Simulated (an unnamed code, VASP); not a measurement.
## One calculation of AlN, two programs

Contents of INCAR:

```
SYSTEM = AlN
PREC = Accurate ; ENCUT = 520
EDIFF = 1E-8 ; ISMEAR = -1
SIGMA = 0.02 ; LREAL = .False.
LASPH = .True. ; NELM = 80
ALGO = Normal ; ISIF = 2
LWAVE = .False. ; LCHARG = .False.
GGA = PS ; LEFG = .True.
NBANDS = 16
```

Contents of KPOINTS:

```
regular mesh
0
Gamma
  11 11 6
  0 0 0
```

File POSCAR:

```
AlN
1.0
    3.1110021516     -0.0466650323     -0.0466650323
   -1.5959141792      2.7175394106     -0.0170805873
   -0.0746700000     -0.0746700000      4.9780000000
Al N
2 2
Direct
    0.3333333333      0.6666666667      0.0000000000
    0.6666666667      0.3333333333      0.5000000000
    0.3333333333      0.6666666667      0.3850000000
    0.6666666667      0.3333333333      0.8850000000
```

Input for the unnamed code:

```yaml
crystal:
  lattice:
    - [3.1110021516, -0.0466650323, -0.0466650323]
    - [-1.5959141792, 2.7175394106, -0.0170805873]
    - [-0.07467, -0.07467, 4.978]
  atoms:
    - { symbol: Al, position: [0.3333333333, 0.6666666667, 0.0] }
    - { symbol: Al, position: [0.6666666667, 0.3333333333, 0.5] }
    - { symbol: "N", position: [0.3333333333, 0.6666666667, 0.385] }
    - { symbol: "N", position: [0.6666666667, 0.3333333333, 0.885] }
kpoints:
  mp_grid: { grid: [11, 11, 6] }
scf:
  occupations: { method: fermi_dirac, width: 0.02 }
hamiltonian:
  xc: pbesol
  pseudopotentials: { kind: all_electron, datasets: crystal }
output:
  forces: true
  stress: true
  eigenvalues: true
  efg: { contact_densities: true }
```

Change from the starting cell: equal xy, yz and zx shear strains of -3 %, crystal datasets.

Alike in both runs: task electric field gradients; functional PBEsol; k mesh 11 × 11 × 6; occupations fermi-dirac, width 0.02 eV; no spin polarisation.

|  | VASP | unnamed code |
| --- | --- | --- |
| version | VASP 6.6.1 | unnamed code |
| potentials or method | VASP PAW PBE potentials, release 64 (Al, N), cutoff 520 eV | all-electron PAW with datasets made for the crystal, scalar-relativistic |

The unnamed code gave:

```
gap on the k mesh at the Fermi level (eV)                     : 4.01
pressure (GPa)                                                : 0.7
traceless stress, the component that is largest in VASP (GPa) : 5.32
rms of the force components (eV/Å)                            : 0.272
size of Vzz on the site where it differs most (V/Å²)          : 10.7
```

**Question.** Estimate VASP's values.

**Answer.** gap on the k mesh at the Fermi level (eV): 4.01; pressure (GPa): 0.8; traceless stress, the component that is largest in VASP (GPa): 5.38; rms of the force components (eV/Å): 0.276; size of Vzz on the site where it differs most (V/Å²): 11.6.

VASP's potentials were made for PBE, not for PBEsol. Atom by atom the forces differ by 0.005 eV/Å (rms over components). The unnamed code ran all-electron here, and VASP with PAW potentials.

Time and hardware:

|  | unnamed code | VASP |
| --- | --- | --- |
| wall time | 35 s | not given |
| run on | 1 thread | 1 core |
| processor | Intel Xeon 6975P-C (Granite Rapids) | AMD EPYC 9R45 (Zen 5) |
| launch command | `dft run input.yaml --threads 1 --pin off --max-ram 6144MiB --backend cpu --events-out ev --progress --plain --runs-dir out` | `mpirun -np 1 vasp_std > vasp.out` |

Each run was timed once on a shared host, so it is rough. A time includes anything else that the run computed. The unnamed code was a development build.
